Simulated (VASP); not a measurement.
# SiBPC (an interface model) in VASP: single point with PBEsol+D4

Aim: the single point of SiBPC (an interface model) with PBEsol+D4.

Program: VASP 6.6.1. These are calculated values, not measurements. Logs are shortened: lines on timing, memory, paths and dates and some standing lists are left out, and cuts for length are marked.

**1. The cell of the first run**

The cell holds layers of an interface, 16 atoms: a = 3.196 Å, b = 4.520 Å, c = 12.381 Å, α = 90.00°, β = 90.00°, γ = 90.00°.

**2. Single point, PBEsol+D4**

INCAR

```
PREC     = Accurate       # precision mode
ENCUT    = 520            # plane-wave cutoff, eV
EDIFF    = 1E-6           # SCF threshold, eV
ISMEAR   = 1              # smearing method
SIGMA    = 0.05           # smearing width, eV
LREAL    = F              # projectors in reciprocal space
LASPH    = T              # aspherical terms in the spheres
NELM     = 120            # most SCF steps
ALGO     = Normal         # electronic algorithm
ISIF     = 2              # what is computed and relaxed
LWAVE    = F              # write WAVECAR
LCHARG   = F              # write CHGCAR
GGA      = PS             # functional
IVDW     = 13             # dispersion correction
NBANDS   = 46             # bands
GGA_COMPAT= F
```

KPOINTS

```
Automatic mesh
0
Gamma
  4 3 1
```

POSCAR

```
SiBPC
1.0
    2.2600950000     -2.2600950000      0.0000000000
    0.0000000000      0.0000000000      4.5201890000
   -8.7545400000     -8.7545400000      0.0000000000
B Si P C
4 4 4 4
Direct
    0.9790850000      0.9905100000      0.4865720000
    0.0058460000      0.9815230000      0.7314500000
    0.4526950000      0.4984330000      0.8678610000
    0.5643110000      0.5244550000      0.6058730000
    0.9526700000      0.0117050000      0.9955800000
    0.0112900000      0.0168750000      0.2472920000
    0.5258680000      0.5449680000      0.3542930000
    0.4943300000      0.4916590000      0.1326790000
    0.0289020000      0.2637440000      0.8765410000
    0.0410570000      0.2299410000      0.6132480000
    0.4675850000      0.7884960000      0.7338460000
    0.4462620000      0.7376630000      0.4835910000
    0.9627390000      0.2329570000      0.3723810000
    0.9775090000      0.2686450000      0.1347700000
    0.4679370000      0.7137050000      0.2378450000
    0.5137510000      0.7454030000      0.0059060000
```

Potentials or basis: VASP PAW PBE potentials, release 64 (B, Si, P, C).

Run with:

```
$ cat potpaw_PBE.64/B/POTCAR potpaw_PBE.64/Si/POTCAR potpaw_PBE.64/P/POTCAR potpaw_PBE.64/C/POTCAR > POTCAR
$ mpirun -np 1 vasp_std > vasp.out
```

OUTCAR:

```text
PREC = Accurate
   ENCUT = 520
   EDIFF = 1E-6
   ISMEAR = 1
   LREAL = F
   LASPH = T
   NELM = 120
   ISIF = 2
   GGA = PS
   IVDW = 13

 ion  position               nearest neighbor table
   1  0.979  0.991  0.487-  13 1.79  12 1.88  10 1.92  12 2.05
   2  0.006  0.982  0.731-  11 1.71  10 1.85  11 1.93   9 2.20
   3  0.453  0.498  0.868-   9 1.72  16 2.05  11 2.12   9 2.13
   4  0.564  0.524  0.606-  12 1.83  11 2.01  10 2.03  10 2.14
   5  0.953  0.012  0.996-  16 1.85   9 1.88  14 2.08  16 2.16   8 3.12   6 3.12
   6  0.011  0.017  0.247-  14 1.80  13 1.84  15 2.01  15 2.22   7 2.95   8 3.00   7 3.00   8 3.06
                             5 3.12   7 3.14
   7  0.526  0.545  0.354-  15 1.64  12 1.84  13 2.00  13 2.30   8 2.76   6 2.95   6 3.00   6 3.14

   8  0.494  0.492  0.133-  15 1.65  14 1.84  14 1.94  16 1.94   7 2.76   6 3.00   6 3.06   5 3.12

   9  0.029  0.264  0.877-   3 1.72   5 1.88   3 2.13   2 2.20
  10  0.041  0.230  0.613-   2 1.85   1 1.92   4 2.03   4 2.14  11 2.84
  11  0.468  0.788  0.734-   2 1.71   2 1.93   4 2.01   3 2.12  10 2.84
  12  0.446  0.738  0.484-   4 1.83   7 1.84   1 1.88   1 2.05
  13  0.963  0.233  0.372-   1 1.79   6 1.84   7 2.00   7 2.30
  14  0.978  0.269  0.135-   6 1.80   8 1.84   8 1.94   5 2.08
  15  0.468  0.714  0.238-   7 1.64   8 1.65   6 2.01   6 2.22
  16  0.514  0.745  0.006-   5 1.85   8 1.94   3 2.05   5 2.16

  LATTYP: Found a simple orthorhombic cell.
 ALAT       =     3.1962570013
 B/A-ratio  =     1.4142132495
 C/A-ratio  =     3.8735274402

  Lattice vectors:

 A1 = (   2.2600950000,  -2.2600950000,   0.0000000000)
 A2 = (   0.0000000000,   0.0000000000,   4.5201890000)
 A3 = (  -8.7545400000,  -8.7545400000,   0.0000000000)

Analysis of symmetry for initial positions (statically):
=====================================================================
 Subroutine PRICEL returns:
 Original cell was already a primitive cell.

 Routine SETGRP: Setting up the symmetry group for a
 simple orthorhombic supercell.

 Subroutine GETGRP returns: Found  1 space group operations
 (whereof  1 operations were pure point group operations)
 out of a pool of  8 trial point group operations.

The static configuration has the point symmetry C_1 .

Analysis of symmetry for dynamics (positions and initial velocities):
=====================================================================
 Subroutine PRICEL returns:
 Original cell was already a primitive cell.

 Routine SETGRP: Setting up the symmetry group for a
 simple orthorhombic supercell.

 Subroutine GETGRP returns: Found  1 space group operations
 (whereof  1 operations were pure point group operations)
 out of a pool of  8 trial point group operations.

The dynamic configuration has the point symmetry C_1 .

 Subroutine INISYM returns: Found  1 space group operations
 (whereof  1 operations are pure point group operations),
 and found     1 'primitive' translations

----------------------------------------------------------------------------------------

                                     Primitive cell

  volume of cell :     178.8738

  direct lattice vectors                    reciprocal lattice vectors
     2.260095000 -2.260095000  0.000000000     0.221229639 -0.221229639  0.000000000
     0.000000000  0.000000000  4.520189000     0.000000000  0.000000000  0.221229688
    -8.754540000 -8.754540000  0.000000000    -0.057113224 -0.057113224  0.000000000

  length of vectors
     3.196257001  4.520189000 12.380789200     0.312865955  0.221229688  0.080770295

  position of ions in fractional coordinates (direct lattice)
     0.979085000  0.990510000  0.486572000
     0.005846000  0.981523000  0.731450000
     0.452695000  0.498433000  0.867861000
     0.564311000  0.524455000  0.605873000
     0.952670000  0.011705000  0.995580000
     0.011290000  0.016875000  0.247292000
[... 8 lines left out ...]
     0.467937000  0.713705000  0.237845000
     0.513751000  0.745403000  0.005906000

  ion indices of the primitive-cell ions
   primitive index   ion index
                 1           1
                 2           2
                 3           3
                 4           4
                 5           5
                 6           6
[... 8 lines left out ...]
                15          15
                16          16

----------------------------------------------------------------------------------------

 KPOINTS: Automatic mesh

Automatic generation of k-mesh.
 Grid dimensions read from file:
 generate k-points for:    4    3    1

 Generating k-lattice:

  Cartesian coordinates                     Fractional coordinates (reciprocal lattice)
     0.055307410 -0.055307410  0.000000000     0.250000000  0.000000000  0.000000000
     0.000000000  0.000000000  0.073743229     0.000000000  0.333333333  0.000000000
    -0.057113224 -0.057113224  0.000000000     0.000000000  0.000000000  1.000000000

  Length of vectors
     0.078216489  0.073743229  0.080770295

  Shift w.r.t. Gamma in fractional coordinates (k-lattice)
     0.000000000  0.000000000  0.000000000

 Subroutine IBZKPT returns following result:
 ===========================================

 Found      7 irreducible k-points:

 Following reciprocal coordinates:
            Coordinates               Weight
  0.000000  0.000000  0.000000      1.000000
  0.250000  0.000000  0.000000      2.000000
  0.500000  0.000000  0.000000      1.000000
  0.000000  0.333333  0.000000      2.000000
  0.250000  0.333333  0.000000      2.000000
  0.250000 -0.333333  0.000000      2.000000
  0.500000  0.333333  0.000000      2.000000
   k-points           NKPTS =      7   k-points in BZ     NKDIM =      7   number of bands    NBANDS=     46
   number of dos      NEDOS =    301   number of ions     NIONS =     16
   total plane-waves  NPLWV =  82944
   dimension x,y,z NGX =    24 NGY =   36 NGZ =   96
   dimension x,y,z NGXF=    48 NGYF=   72 NGZF=  192
   ions per type =               4   4   4   4
   NGX,Y,Z   is equivalent  to a cutoff of  12.48, 13.24, 12.89 a.u.
   NGXF,Y,Z  is equivalent  to a cutoff of  24.97, 26.48, 25.78 a.u.
 SYSTEM =  unknown system
   PREC   = accura    normal or accurate (medium, high low for compatibility)
   ISTART =      0    job   : 0-new  1-cont  2-samecut
   ICHARG =      2    charge: 1-file 2-atom 10-const
   ISPIN  =      1    spin polarized calculation?
   LNONCOLLINEAR =      F non collinear calculations
   LSORBIT =      F    spin-orbit coupling
   LASPH  =      T    aspherical Exc in radial PAW
   ENCUT  =  520.0 eV  38.22 Ry    6.18 a.u.   5.94  8.40 23.02*2*pi/ulx,y,z
   NELM   =    120;   NELMIN=  2; NELMDL= -5     # of ELM steps
   EDIFF  = 0.1E-05   stopping-criterion for ELM
   LREAL  =      F    real-space projection
[... 7 lines left out ...]
   TEBEG  =    0.0;   TEEND  =   0.0 temperature during run
   PSTRESS=    0.0 pullay stress
   NELECT =      64.0000    total number of electrons
   NUPDOWN=      -1.0000    fix difference up-down
   EMIN   =  10.00;   EMAX   =-10.00  energy-range for DOS
   EFERMI =   0.00;   METHOD = LEGACY
   ISMEAR =     1;   SIGMA  =   0.05  broadening in eV -4-tet -1-fermi 0-gaus
   EFERMI_NEDOS =   21; number of points for ismear=-14 and -15
   IALGO  =     38    algorithm
   IMIX   =      4    mixing-type and parameters
     AMIX     =   0.40;   BMIX     =  1.00
     AMIX_MAG =   1.60;   BMIX_MAG =  1.00
  volume/ion in A,a.u.               =      11.18        75.44
  Fermi-wavevector in a.u.,A,eV,Ry     =   1.162214  2.196265 18.377939  1.350740
  Thomas-Fermi vector in A             =   2.298777
   LORBIT       =      0    0 simple, 1 ext, 2 COOP (PROOUT), +10 PAW based schemes
   GGA     = PS    functional components
   LHFCALC =     F    Hartree Fock is set to
   AEXX    =    0.0000 exact exchange contribution
   IVDW    =    13    specifies the selected vdW correction
   LEPSILON=     F    determine dielectric tensor
   LRPA    =     F    only Hartree local field effects (RPA)
 non-spin polarized calculation
 Methfessel and Paxton  Order N= 1 SIGMA  =   0.05
  energy-cutoff  :      520.00
  volume of cell :      178.87
 maximum number of plane-waves:      4860
 NGX is ok and might be reduce to    24
   NGX = 11   NGY = 17   NGZ = 47

 number of electron      64.0000000 magnetization

 Free energy of the ion-electron system (eV)
  ---------------------------------------------------
  ext. energy  EPLUGINS =         0.00000000
  ---------------------------------------------------
  free energy    TOTEN  =      -107.15818979 eV

  energy without entropy =     -107.15843167  energy(sigma->0) =     -107.15827041

 E-fermi :   8.2925     XC(G=0): -11.1930

 val. band max:        8.2503772742   @ k =   0.5000   0.0000   0.0000
 cond. band min:       8.4631833144   @ k =   0.0000   0.0000   0.0000
 fundamental gap:      0.2128060402
 Fermi energy:         8.2924732476

 k-point     1 :       0.0000    0.0000    0.0000
  band No.  band energies     occupation
      1      -8.1656      2.00000
      2      -7.4360      2.00000
      3      -7.0983      2.00000
      4      -5.4257      2.00000
      5      -4.6692      2.00000
      6      -3.2519      2.00000
[... 36 lines left out ...]
     43      12.4538      0.00000
     44      12.7148      0.00000

 k-point     2 :       0.2500    0.0000    0.0000
  band No.  band energies     occupation
      1      -7.4509      2.00000
      2      -6.7286      2.00000
      3      -6.3897      2.00000
      4      -4.7867      2.00000
      5      -4.0996      2.00000
      6      -3.3167      2.00000
[... 36 lines left out ...]
     43      12.6534      0.00000
     44      13.1561      0.00000

 k-point     3 :       0.5000    0.0000    0.0000
  band No.  band energies     occupation
      1      -5.8902      2.00000
      2      -5.3630      2.00000
      3      -4.8980      2.00000
      4      -4.5831      2.00000
      5      -4.3587      2.00000
      6      -4.0600      2.00000
[... 177 lines left out ...]
     43      13.1652      0.00000
     44      13.4304      0.00000

 k-point     7 :       0.5000    0.3333    0.0000
  band No.  band energies     occupation
      1      -5.6678      2.00000
      2      -5.0134      2.00000
      3      -4.6718      2.00000
      4      -4.2688      2.00000
      5      -4.0919      2.00000
      6      -3.8337      2.00000
[... 36 lines left out ...]
     43      12.5464      0.00000
     44      12.7776      0.00000
 [bands above 44 left out]

------------------------ aborting loop because EDIFF is reached ----------------------------------------

  DFT-D4 for vdW energy calculation

  Edisp (eV):   -3.11163

  FORCE on cell =-STRESS in cart. coord.  units (eV):
  Direction    XX          YY          ZZ          XY          YZ          ZX
  --------------------------------------------------------------------------------------
  -------------------------------------------------------------------------------------
  Total      19.40103    11.44902     4.24414    18.33811     1.07330     0.77584
  in kB     173.77558   102.54924    38.01488   164.25500     9.61354     6.94918
  external pressure =      104.78 kB  Pullay stress =        0.00 kB

 VOLUME and BASIS-vectors are now :
 -----------------------------------------------------------------------------
  energy-cutoff  :      520.00
  volume of cell :      178.87
      direct lattice vectors                 reciprocal lattice vectors
     2.260095000 -2.260095000  0.000000000     0.221229639 -0.221229639  0.000000000
     0.000000000  0.000000000  4.520189000     0.000000000  0.000000000  0.221229688
    -8.754540000 -8.754540000  0.000000000    -0.057113224 -0.057113224  0.000000000

 POSITION                                       TOTAL-FORCE (eV/Angst)
 -----------------------------------------------------------------------------------
     -2.04689     -6.47254      4.47729         0.641419      2.186719      2.267332
     -6.39030     -6.41672      4.43667        -4.050913      1.000933      3.389727
     -6.57459     -8.62086      2.25301         2.810158     -4.543767      4.207886
     -4.02874     -6.57954      2.37064        -2.213516     -0.458812     -2.609232
     -6.56272    -10.86897      0.05291        -5.517335     -7.017738     -6.634072
     -2.13941     -2.19044      0.07628        -0.527000      0.155302     -1.871222
[... 8 lines left out ...]
     -1.02464     -3.13981      3.22608        -0.843183     -0.498130      8.089369
      1.10942     -1.21283      3.36936         0.034872      2.982673     -0.166144
 -----------------------------------------------------------------------------------
    total drift:                                0.000121     -0.000050      0.000304

  FREE ENERGIE OF THE ION-ELECTRON SYSTEM (eV)
  ---------------------------------------------------
  free  energy   TOTEN  =      -110.2698187206 eV

  energy  without entropy=     -110.2700606020  energy(sigma->0) =     -110.26989935
```

Run time: 75 s. Hardware: 1 thread of Intel Xeon 8481C, shared host; peak memory 0.29 GiB.

Results:

- Free energy: -110.2698 eV
- Pressure: 10.5 GPa
- Largest force: 11.283 eV/Å
- Band gap on the k mesh: zero (bands 32 and 33 overlap by 0.21 eV)
- Dispersion energy per atom: -0.194 eV

Forces on the atoms (eV/Å):
```
B     0.641   2.187   2.267
B    -4.051   1.001   3.390
B     2.810  -4.544   4.208
B    -2.214  -0.459  -2.609
Si   -5.517  -7.018  -6.634
Si   -0.527   0.155  -1.871
Si    3.393   1.555 -10.647
Si    3.707   4.482  -1.631
P     3.066   8.682   2.824
P     0.503   0.967   3.006
P     2.157  -3.764  -5.338
P    -5.298  -5.956   5.817
C    -0.181  -0.993   0.347
C     2.319   1.220  -1.052
C    -0.843  -0.498   8.089
C     0.035   2.983  -0.166
```

Stress tensor (GPa, compression positive):
```
17.38 16.43  0.69
16.43 10.25  0.96
 0.69  0.96  3.80
```

Caveat: the k points lie up to 0.51 Å⁻¹ apart; the PAW data sets were made with another functional, which shifts forces and pressure a little.

The gap in the log of VASP goes by the Fermi energy; the results here count the filled bands.